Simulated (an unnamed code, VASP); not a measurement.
**One calculation of AlGaAs2, two programs**

POSCAR

```
AlGaAs2
1.0
    4.0942671433      0.0000000000      0.0000000000
    0.0000000000      4.0942671433      0.0000000000
    0.0000000000      0.0000000000      5.7733571477
Al As Ga
1 2 1
Direct
    0.0000000000      0.0000000000      0.0000000000
    0.0000000000      0.5000000000      0.2492713590
    0.5000000000      0.0000000000      0.7507286410
    0.5000000000      0.5000000000      0.5000000000
```

INCAR.step1

```
SYSTEM = AlGaAs2
  PREC = Accurate
  ENCUT = 520
  ISMEAR = 0
  SIGMA = 0.01
  LREAL = .FALSE.
  LASPH = .TRUE.
  NELM = 100
  NBANDS = 21
  GGA = PE
  ALGO = Normal
  EDIFF = 1E-4
  LWAVE = .TRUE.
  LCHARG = .FALSE.
```

File INCAR.step2:

```
SYSTEM = AlGaAs2
  PREC = Accurate
  ENCUT = 520
  EDIFF = 1E-6
  ISMEAR = 0
  SIGMA = 0.01
  LREAL = .FALSE.
  LASPH = .TRUE.
  NELM = 100
  ALGO = Normal
  ISIF = 2
  LWAVE = .FALSE.
  LCHARG = .FALSE.
  METAGGA = R2SCAN
  LMIXTAU = .TRUE.
  NBANDS = 21
  ISTART = 1
```

The input KPOINTS:

```
regular mesh
0
G
  6 6 4
  0 0 0
```

Input for the unnamed code:

```yaml
crystal:
  lattice:
    - [4.0942671433, 0.0, 0.0]
    - [0.0, 4.0942671433, 0.0]
    - [0.0, 0.0, 5.7733571477]
  atoms:
    - { symbol: Al, position: [0.0, 0.0, 0.0] }
    - { symbol: As, position: [0.0, 0.5, 0.249271359] }
    - { symbol: Ga, position: [0.5, 0.5, 0.5] }
    - { symbol: As, position: [0.5, 0.0, 0.750728641] }
kpoints:
  mp_grid: { grid: [6, 6, 4] }
hamiltonian:
  xc: r2scan
scf:
  occupations: { method: fixed }
  n_extra_bands: 5
output:
  forces: true
  stress: true
  eigenvalues: true
```

Alike in both runs: task single point; functional r2SCAN; k mesh 6 × 6 × 4; no spin polarisation.

|  | VASP | unnamed code |
| --- | --- | --- |
| version | VASP 6.6.1 | unnamed code |
| potentials or method | VASP PAW PBE potentials, release 64 (Al, As, Ga_d) | plane waves, PAW |
| plane-wave cutoff (eV) | 520 | 500 |
| occupations | gaussian, width 0.01 eV | fixed |
| valence electrons in the cell | 26 | 46 |

```csv
,VASP,unnamed code,unnamed code less VASP
gap on the k mesh at the Fermi level (eV),1.17,1.18,+0.013
pressure (GPa),-3.8,-3.8,-0.01
rms of the force components (eV/Å),0.011,0.005,-0.0061
```

VASP's potentials were made for PBE, not for r2SCAN. VASP's potentials hold 26 valence electrons a cell and the unnamed code's 46, so a difference there can come from the potentials and not from the codes.

How long it took:

- unnamed code: 16 s of wall time on 2 threads of an Arm Neoverse N1, started by `dft run input.yaml --threads 2 --pin off --max-ram 2764MiB --backend cpu --events-out ev --progress --plain --runs-dir out`.

Each run was timed once on a shared host, so it is rough. A time includes anything else that the run computed. The unnamed code was a development build.
